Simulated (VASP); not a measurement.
The system is CdS.

```
Cd S
1.0
     0.00000    2.94295    2.94295
     2.94295    0.00000    2.94295
     2.94295    2.94295    0.00000
Cd S
1 1
Direct
  0.00000 0.00000 0.00000
  0.25000 0.25000 0.25000
```

- Program: VASP 6.6.1
- Task: relaxation of cell and atoms
- Functional: LDA
- Potentials or basis: VASP PAW LDA potentials, release 64 (Cd, S)
- Cutoff: 500 eV
- k mesh: 8 × 8 × 8
- Occupations: gaussian, width 0.02 eV
- Spin: no spin polarisation

At the start: pressure -3.5 GPa; volume 25.49 Å³/atom.

Problem. How do energy, volume and symmetry change on relaxing?

Solution. Over 3 steps the energy falls by 16.7 meV/atom and the volume is 24.04 Å³/atom (-5.7 %); space group F-43m (No. 216, to 0.1 Å) before and after.

The path:
```csv
step,energy change (eV),largest force (eV/Å),pressure (GPa),volume (Å³)
1,0.0000,0.0000,-3.48,50.98
2,-0.0280,0.0000,1.63,47.00
3,-0.0333,0.0000,0.00,48.07
```

Final structure:
```
CELL_PARAMETERS angstrom
0.00000 2.88594 2.88594
2.88594 0.00000 2.88594
2.88594 2.88594 0.00000
ATOMIC_POSITIONS crystal
Cd 0.00000 0.00000 0.00000
S 0.25000 0.25000 0.25000
```

Time and hardware: the LDA cell relaxation behind this (2 atoms in its input) took 39 s of wall time on one MPI rank of Intel Xeon 8481C. The command was `mpirun -np 1 vasp_std > vasp.out`. The host was shared, so the time is rough.
